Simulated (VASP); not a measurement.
A run of VASP 6.6.1:

File INCAR:

```
SYSTEM = B2F
PREC = Accurate
ENCUT = 600
EDIFF = 1E-6
ISMEAR = 0
SIGMA = 0.1
LREAL = .False.
LASPH = .True.
NELM = 120
ALGO = Normal
ISIF = 2
LWAVE = .False.
LCHARG = .True.
GGA = PE
LELF = .True.
LVHAR = .True.
NBANDS = 14
GGA_COMPAT = .False.
```

Contents of KPOINTS:

```
Automatic mesh
0
Gamma
  6 6 6
  0 0 0
```

The input POSCAR:

```
B2F
1.0
    0.0000000000      2.5010525100      2.5010525100
    2.5010525100      0.0000000000      2.5010525100
    2.5010525100      2.5010525100      0.0000000000
B F
2 1
Direct
    0.5000000000      0.5000000000      0.5000000000
    0.2500000000      0.2500000000      0.2500000000
    0.7500000000      0.7500000000      0.7500000000
```

Potentials or basis: VASP PAW PBE potentials, release 64 (B, F).

Run with:

```sh
$ cat potpaw_PBE.64/B/POTCAR potpaw_PBE.64/F/POTCAR > POTCAR
$ mpirun -np 1 vasp_std > vasp.out
```

Hardware: 1 thread of Intel(R) Xeon(R) Processor (Emerald Rapids) (shared host).

Question: Estimate the wall time of this run.

Answer: It took 12 s on 1 thread of Intel(R) Xeon(R) Processor (Emerald Rapids), on a shared host, peak memory 0.15 GiB. Counts: scf iterations 13, k points 16.
